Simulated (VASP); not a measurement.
# Ca (I4/mmm) in VASP: further runs

Ca is run at these levels: LDA; tasks: single point.

Program: VASP 6.6.1. These are calculated values, not measurements. Logs are shortened: lines on timing, memory, paths and dates and some standing lists are left out, and cuts for length are marked.

### 1 The cell of the first run

The structure is tetragonal, space group I4/mmm (No. 139). The conventional cell has a = 4.480 Å, b = 4.480 Å, c = 4.704 Å, α = 90.00°, β = 90.00°, γ = 90.00°. Within 5.2 Å of Ca (site symmetry 4/mmm) lie 14 Ca at 3.95 to 4.70 Å.

### 2 Single point, LDA (strain +0.000 along x and y, +0.050 along z)

The input, INCAR:

```
  PREC = Accurate
  ENCUT = 520
  EDIFF = 1E-7
  ISMEAR = 0
  SIGMA = 0.15
  LREAL = F
  LASPH = T
  NELM = 60
  ALGO = Fast
  ISIF = 2
  LWAVE = F
  LCHARG = F
  GGA = CA
  NBANDS = 11
```

The input, KPOINTS:

```
regular mesh
0
Gamma
  16 16 16
```

The input, POSCAR:

```
Ca
1.0
   -2.2400000000      2.2400000000      2.3520000000
    2.2400000000     -2.2400000000      2.3520000000
    2.2400000000      2.2400000000     -2.3520000000
Ca
1
Direct
    0.0000000000      0.0000000000      0.0000000000
```

Potentials or basis: VASP PAW LDA potentials, release 64 (Ca_sv).

Launch:

```
$ cat potpaw_LDA.64/Ca_sv/POTCAR > POTCAR
$ mpirun -np 1 vasp_std > vasp.out
```

OUTCAR:

```text
PREC = Accurate
   ENCUT = 520
   EDIFF = 1E-7
   ISMEAR = 0
   LREAL = F
   LASPH = T
   NELM = 60
   ISIF = 2
   GGA = CA

 ion  position               nearest neighbor table
   1  0.000  0.000  0.000-

  LATTYP: Found a body centered tetragonal cell.
 ALAT       =     4.4800000000
 C/A-ratio  =     1.0500000000

  Lattice vectors:

 A1 = (  -2.2400000000,   2.2400000000,   2.3520000000)
 A2 = (   2.2400000000,  -2.2400000000,   2.3520000000)
 A3 = (   2.2400000000,   2.2400000000,  -2.3520000000)

Analysis of symmetry for initial positions (statically):
=====================================================================
 Subroutine PRICEL returns:
 Original cell was already a primitive cell.

 Routine SETGRP: Setting up the symmetry group for a
 body centered tetragonal supercell.

 Subroutine GETGRP returns: Found 16 space group operations
 (whereof 16 operations were pure point group operations)
 out of a pool of 16 trial point group operations.

The static configuration has the point symmetry D_4h.

Analysis of symmetry for dynamics (positions and initial velocities):
=====================================================================
 Subroutine PRICEL returns:
 Original cell was already a primitive cell.

 Routine SETGRP: Setting up the symmetry group for a
 body centered tetragonal supercell.

 Subroutine GETGRP returns: Found 16 space group operations
 (whereof 16 operations were pure point group operations)
 out of a pool of 16 trial point group operations.

The dynamic configuration has the point symmetry D_4h.

 Subroutine INISYM returns: Found 16 space group operations
 (whereof 16 operations are pure point group operations),
 and found     1 'primitive' translations

----------------------------------------------------------------------------------------

                                     Primitive cell

  volume of cell :      47.2056

  direct lattice vectors                    reciprocal lattice vectors
    -2.240000000  2.240000000  2.352000000     0.000000000  0.223214286  0.212585034
     2.240000000 -2.240000000  2.352000000     0.223214286  0.000000000  0.212585034
     2.240000000  2.240000000 -2.352000000     0.223214286  0.223214286  0.000000000

  length of vectors
     3.945516950  3.945516950  3.945516950     0.308248299  0.308248299  0.315672670

  position of ions in fractional coordinates (direct lattice)
     0.000000000  0.000000000  0.000000000

  ion indices of the primitive-cell ions
   primitive index   ion index
                 1           1

----------------------------------------------------------------------------------------

 KPOINTS: regular mesh

Automatic generation of k-mesh.
 Grid dimensions read from file:
 generate k-points for:   16   16   16

 Generating k-lattice:

  Cartesian coordinates                     Fractional coordinates (reciprocal lattice)
     0.000000000  0.013950893  0.013286565     0.062500000 -0.000000000  0.000000000
     0.013950893  0.000000000  0.013286565    -0.000000000  0.062500000  0.000000000
     0.013950893  0.013950893  0.000000000     0.000000000  0.000000000  0.062500000

  Length of vectors
     0.019265519  0.019265519  0.019729542

  Shift w.r.t. Gamma in fractional coordinates (k-lattice)
     0.000000000  0.000000000  0.000000000

 Subroutine IBZKPT returns following result:
 ===========================================

 Found    349 irreducible k-points:

 Following reciprocal coordinates:
            Coordinates               Weight
  0.000000  0.000000  0.000000      1.000000
  0.062500  0.000000  0.000000      8.000000
  0.125000  0.000000  0.000000      8.000000
  0.187500  0.000000 -0.000000      8.000000
  0.250000  0.000000  0.000000      8.000000
  0.312500  0.000000  0.000000      8.000000
[... 16 lines left out ...]
 -0.125000  0.062500  0.000000     16.000000
 -0.062500  0.062500  0.000000      4.000000
 [... further k-points ...]
   k-points           NKPTS =    349   k-points in BZ     NKDIM =    349   number of bands    NBANDS=     11
   number of dos      NEDOS =    301   number of ions     NIONS =      1
   total plane-waves  NPLWV =  27000
   dimension x,y,z NGX =    30 NGY =   30 NGZ =   30
   dimension x,y,z NGXF=    60 NGYF=   60 NGZF=   60
   ions per type =               1
   NGX,Y,Z   is equivalent  to a cutoff of  12.64, 12.64, 12.64 a.u.
   NGXF,Y,Z  is equivalent  to a cutoff of  25.28, 25.28, 25.28 a.u.
 SYSTEM =  unknown system
   PREC   = accura    normal or accurate (medium, high low for compatibility)
   ISTART =      0    job   : 0-new  1-cont  2-samecut
   ICHARG =      2    charge: 1-file 2-atom 10-const
   ISPIN  =      1    spin polarized calculation?
   LNONCOLLINEAR =      F non collinear calculations
   LSORBIT =      F    spin-orbit coupling
   LASPH  =      T    aspherical Exc in radial PAW
   ENCUT  =  520.0 eV  38.22 Ry    6.18 a.u.   7.34  7.34  7.34*2*pi/ulx,y,z
   NELM   =     60;   NELMIN=  2; NELMDL= -5     # of ELM steps
   EDIFF  = 0.1E-06   stopping-criterion for ELM
   LREAL  =      F    real-space projection
   EDIFFG = 0.1E-05   stopping-criterion for IOM
   NSW    =      0    number of steps for IOM
   IBRION =     -1    ionic relax: 0-MD 1-quasi-New 2-CG
   NFREE  =      0    steps in history (QN), initial steepest desc. (CG)
   ISIF   =      2    stress and relaxation
   ISYM   =      2    0-nonsym 1-usesym 2-fastsym
   POTIM  = 0.5000    time-step for ionic-motion
   TEBEG  =    0.0;   TEEND  =   0.0 temperature during run
   PSTRESS=    0.0 pullay stress
   NELECT =      10.0000    total number of electrons
   NUPDOWN=      -1.0000    fix difference up-down
   EMIN   =  10.00;   EMAX   =-10.00  energy-range for DOS
   EFERMI =   0.00;   METHOD = LEGACY
   ISMEAR =     0;   SIGMA  =   0.15  broadening in eV -4-tet -1-fermi 0-gaus
   EFERMI_NEDOS =   21; number of points for ismear=-14 and -15
   IALGO  =     68    algorithm
   IMIX   =      4    mixing-type and parameters
     AMIX     =   0.40;   BMIX     =  1.00
     AMIX_MAG =   1.60;   BMIX_MAG =  1.00
  volume/ion in A,a.u.               =      47.21       318.56
  Fermi-wavevector in a.u.,A,eV,Ry     =   0.975911  1.844205 12.958230  0.952403
  Thomas-Fermi vector in A             =   2.106488
   LORBIT       =      0    0 simple, 1 ext, 2 COOP (PROOUT), +10 PAW based schemes
   GGA     = CA    functional components
   LHFCALC =     F    Hartree Fock is set to
   AEXX    =    0.0000 exact exchange contribution
   IVDW    =     0    specifies the selected vdW correction
   LEPSILON=     F    determine dielectric tensor
   LRPA    =     F    only Hartree local field effects (RPA)
 non-spin polarized calculation
 RMM-DIIS sequential band-by-band and
 Gauss-broadening in eV      SIGMA  =   0.15
  energy-cutoff  :      520.00
  volume of cell :       47.21
 maximum number of plane-waves:      1296
 NGX is ok and might be reduce to    30

 number of electron      10.0000000 magnetization

 Free energy of the ion-electron system (eV)
  ---------------------------------------------------
  ext. energy  EPLUGINS =         0.00000000
  ---------------------------------------------------
  free energy    TOTEN  =        -2.10164072 eV

  energy without entropy =       -2.08357728  energy(sigma->0) =       -2.09260900

 E-fermi :   1.4169     XC(G=0):  -7.6101

 val. band max:        1.4115631188   @ k =   0.5000   0.5000   0.2500
 cond. band min:       1.4176381778   @ k =   0.4375   0.0625   0.0000
 fundamental gap:      0.0060750590
 Fermi energy:         1.4169449519

 k-point     1 :       0.0000    0.0000    0.0000
  band No.  band energies     occupation
      1     -40.4661      2.00000
      2     -21.6856      2.00000
      3     -21.6856      2.00000
      4     -21.6815      2.00000
      5      -2.4491      2.00000
      6       3.3547      0.00000
      7       3.3547      0.00000
      8       3.5403      0.00000
      9       4.2354      0.00000
     10       4.4614      0.00000
     11      10.8776      0.00000

 k-point     2 :       0.0625    0.0000    0.0000
  band No.  band energies     occupation
      1     -40.4657      2.00000
      2     -21.6882      2.00000
      3     -21.6868      2.00000
      4     -21.6826      2.00000
      5      -2.3852      2.00000
      6       3.3353      0.00000
      7       3.3556      0.00000
      8       3.5507      0.00000
      9       4.2041      0.00000
     10       4.4475      0.00000
     11      10.8402      0.00000

 k-point     3 :       0.1250    0.0000    0.0000
  band No.  band energies     occupation
      1     -40.4647      2.00000
      2     -21.6982      2.00000
      3     -21.6902      2.00000
      4     -21.6831      2.00000
      5      -2.1956      2.00000
      6       3.2522      0.00000
      7       3.2987      0.00000
      8       3.6479      0.00000
      9       4.1354      0.00000
     10       4.4261      0.00000
     11      10.3456      0.00000

 k-point     4 :       0.1875    0.0000   -0.0000
  band No.  band energies     occupation
      1     -40.4633      2.00000
      2     -21.7139      2.00000
      3     -21.6954      2.00000
      4     -21.6830      2.00000
      5      -1.8870      2.00000
      6       3.0599      0.00000
      7       3.1753      0.00000
      8       3.8549      0.00000
      9       4.0986      0.00000
     10       4.4184      0.00000
     11       9.3503      0.00000
[... 239 lines left out ...]
 k-point    22 :      -0.1875    0.0625    0.0000
  band No.  band energies     occupation
      1     -40.4638      2.00000
      2     -21.7085      2.00000
      3     -21.6919      2.00000
      4     -21.6846      2.00000
      5      -2.0000      2.00000
      6       3.1256      0.00000
      7       3.2445      0.00000
      8       3.7467      0.00000
      9       4.1285      0.00000
     10       4.4084      0.00000
     11       9.8741      0.00000

 k-point    23 :      -0.1250    0.0625    0.0000
  band No.  band energies     occupation
      1     -40.4650      2.00000
      2     -21.6959      2.00000
      3     -21.6873      2.00000
      4     -21.6842      2.00000
      5      -2.2522      2.00000
      6       3.2524      0.00000
      7       3.3774      0.00000
      8       3.5657      0.00000
      9       4.2062      0.00000
     10       4.3933      0.00000
     11      10.7242      0.00000

 k-point    24 :      -0.0625    0.0625    0.0000
  band No.  band energies     occupation
      1     -40.4657      2.00000
      2     -21.6893      2.00000
      3     -21.6857      2.00000
      4     -21.6829      2.00000
      5      -2.3820      2.00000
      6       3.3123      0.00000
      7       3.4018      0.00000
      8       3.5159      0.00000
      9       4.2418      0.00000
     10       4.4180      0.00000
     11      10.9532      0.00000

 [... further k-points ...]

------------------------ aborting loop because EDIFF is reached ----------------------------------------

  FORCE on cell =-STRESS in cart. coord.  units (eV):
  Direction    XX          YY          ZZ          XY          YZ          ZX
  --------------------------------------------------------------------------------------
  -------------------------------------------------------------------------------------
  Total       -0.8767495     -0.8767495     -0.8439006      0.0000000      0.0000000      0.0000000
  in kB      -29.7572477    -29.7572477    -28.6423425      0.0000000      0.0000000      0.0000000
  external PRESSURE =     -29.3856126 kB  Pullay stress =       0.0000000 kB

 VOLUME and BASIS-vectors are now :
 -----------------------------------------------------------------------------
  energy-cutoff  :      520.00
  volume of cell :       47.21
      direct lattice vectors                 reciprocal lattice vectors
    -2.240000000  2.240000000  2.352000000     0.000000000  0.223214286  0.212585034
     2.240000000 -2.240000000  2.352000000     0.223214286  0.000000000  0.212585034
     2.240000000  2.240000000 -2.352000000     0.223214286  0.223214286  0.000000000

 POSITION                                       TOTAL-FORCE (eV/Angst)
 -----------------------------------------------------------------------------------
      0.00000      0.00000      0.00000         0.000000     -0.000000     -0.000000
 -----------------------------------------------------------------------------------
    total drift:                               -0.000000     -0.000000      0.000000

  FREE ENERGIE OF THE ION-ELECTRON SYSTEM (eV)
  ---------------------------------------------------
  free  energy   TOTEN  =        -2.1016407151 eV

  energy  without entropy=       -2.0835772821  energy(sigma->0) =       -2.09260900
```

Run time: 98 s. Hardware: 1 thread of AMD EPYC 9R45 (Zen 5), shared host; peak memory 0.26 GiB.

Results:

* Free energy: -2.1016 eV
* Pressure: -2.9 GPa
* Band gap on the k mesh: zero (bands 5 and 6 overlap by 0.38 eV)

Stress tensor (GPa, compression positive):
```
-2.98  0.00  0.00
 0.00 -2.98  0.00
 0.00  0.00 -2.86
```

Levels at points of the mesh, in eV from the Fermi level:
```csv
k point,band 2,band 3,band 4,band 5,band 6,band 7,band 8,band 9
"(0.00, 0.00, 0.00)",-23.10,-23.10,-23.10,-3.87,1.94,1.94,2.12,2.82
"(0.50, 0.00, 0.00)",-23.20,-23.13,-23.10,-0.94,-0.10,1.26,2.72,3.16
"(0.50, 0.50, 0.00)",-23.20,-23.13,-23.10,-0.82,0.04,1.03,2.96,3.22
"(0.50, 0.50, 0.50)",-23.18,-23.17,-23.17,0.06,0.16,3.01,3.59,3.64
```

Caveat: the cell differs from its parent crystal (strain +0.000 along x and y, +0.050 along z).

[end of part 1 of 2]
